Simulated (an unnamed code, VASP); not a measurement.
**Bi2Te3 in VASP and in the unnamed code**

```
Bi Te
1.0
     2.20907    1.27540   10.75243
    -2.20907    1.27540   10.75243
     0.00000   -2.55081   10.75243
Bi Te
2 3
Direct
  0.60317 0.60317 0.60317
  0.39683 0.39683 0.39683
  0.78319 0.78319 0.78319
  0.00000 0.00000 0.00000
  0.21681 0.21681 0.21681
```

Alike in both runs: task electric field gradients; functional PBE; k mesh 9 × 9 × 9; occupations fermi-dirac, width 0.01 eV; no spin polarisation.

|  | VASP | unnamed code |
| --- | --- | --- |
| version | VASP 6.6.1 | unnamed code |
| potentials or method | VASP PAW PBE potentials, release 64 (Bi_d, Te) | plane-wave PAW, scalar-relativistic |
| plane-wave cutoff (eV) | 520 | 420 |
| valence electrons in the cell | 48 | 78 |

|  | VASP | unnamed code | unnamed code less VASP |
| --- | --- | --- | --- |
| gap on the k mesh at the Fermi level (eV) | 0.59 | 0.60 | +0.007 |
| pressure (GPa) | 0.7 | 0.7 | +0.01 |
| traceless stress, the component that is largest in VASP (GPa) | -0.05 | -0.06 | -0.006 |
| rms of the force components (eV/Å) | 0.054 | 0.050 | -0.0044 |
| size of Vzz on the site where it differs most (V/Å²) | 95.4 | 100.7 | +5.37 |

Atom by atom the forces differ by 0.005 eV/Å (rms over components). VASP's potentials hold 48 valence electrons a cell and the unnamed code's 78, so a difference there can come from the potentials and not from the codes.

Spin-orbit coupling is off throughout.

Time and hardware:

- unnamed code: 102 s of wall time on 1 thread of an Arm Neoverse N1, started by `dft run input.yaml --threads 1 --pin off --max-ram 3072MiB --backend cpu --events-out ev --progress --plain --runs-dir out`.

Each run was timed once on a host shared with other jobs, which can slow it. A time includes anything else that the run computed. The unnamed code was a development build. These times show the scale of the cost.
